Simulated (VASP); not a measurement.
K4SiSb2, 7 atoms in the cell. The cell holds a disordered packing, 7 atoms: a = 5.762 Å, b = 7.242 Å, c = 6.819 Å, α = 97.10°, β = 77.37°, γ = 77.00°. 

```yaml
Program: VASP 6.6.1
Task: single point
Functional: PBE
Potentials_or_basis: VASP PAW PBE potentials, release 64 (Si, K_sv, Sb)
Cutoff: 400 eV
k_mesh: 3 × 2 × 2
Occupations: gaussian, width 0.1 eV
Spin: no spin polarisation
Dipole_correction: no
Further_INCAR_settings: ALGO = Normal; EDIFF = 1e-06; NBANDS = 34
```

Potentials or basis: VASP PAW PBE potentials, release 64 (Si, K_sv, Sb).

The run is started by

```sh
$ cat potpaw_PBE.64/Si/POTCAR potpaw_PBE.64/K_sv/POTCAR potpaw_PBE.64/Sb/POTCAR > POTCAR
$ mpirun -np 1 vasp_std > vasp.out
```

Hardware: 1 thread of Intel Xeon 8259CL, on a shared host.

Estimate the wall time of this run.

It took 88 s on 1 thread of Intel Xeon 8259CL, on a shared host, peak memory 0.29 GiB. Counts: scf iterations 16, k points 8.
